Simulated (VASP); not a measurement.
A run of VASP 6.6.1 is set up as follows.

Contents of INCAR:

```
  ALGO = Normal
  EDIFF = 1E-7
  EDIFFG = -0.002
  ENCUT = 500
  GGA = PE
  GGA_COMPAT = F
  IBRION = 2
  ISIF = 3
  ISMEAR = 0
  LASPH = T
  LCHARG = F
  LREAL = F
  LWAVE = F
  NELM = 120
  NELMIN = 4
  NSW = 100
  PREC = Accurate
  SIGMA = 0.02
```

File KPOINTS:

```
k-points
0
Gamma
  8 8 8
```

File POSCAR:

```
CdTe
1.0
    0.0000000000      3.2050000000      3.2050000000
    3.2050000000      0.0000000000      3.2050000000
    3.2050000000      3.2050000000      0.0000000000
Cd Te
1 1
Direct
    0.0000000000      0.0000000000      0.0000000000
    0.2500000000      0.2500000000      0.2500000000
```

Potentials or basis: VASP PAW PBE potentials, release 64 (Cd, Te).

The run is started by

```bash
$ cat potpaw_PBE.64/Cd/POTCAR potpaw_PBE.64/Te/POTCAR > POTCAR
$ mpirun -np 1 vasp_std > vasp.out
```

Problem. Estimate the relaxed volume.

Solution. 36.30 Å³/atom.

Problem. Estimate the space group after relaxing (to 0.1 Å).

Solution. F-43m (No. 216).

Problem. Predict the band gap on the k mesh.

Solution. 0.58 eV.

Problem. Predict the relaxed cell.

Solution. a = 4.682 Å, b = 4.682 Å, c = 4.682 Å, α = 60.00°, β = 60.00°, γ = 60.00°.

Final structure:
```
CELL_PARAMETERS angstrom
0.00000 3.31095 3.31095
3.31095 0.00000 3.31095
3.31095 3.31095 0.00000
ATOMIC_POSITIONS crystal
Cd 0.00000 0.00000 0.00000
Te 0.25000 0.25000 0.25000
```

Caveat: semilocal functionals underestimate gaps, and a narrow one can read as zero; spin-orbit coupling is left out, which moves the levels of the heavy elements. Zero-point motion and thermal expansion aren't in these numbers.

Time and hardware: the PBE cell relaxation behind this (2 atoms in its input) took 2.3 min on one MPI rank of Intel Xeon 8481C. The host was shared with other jobs.
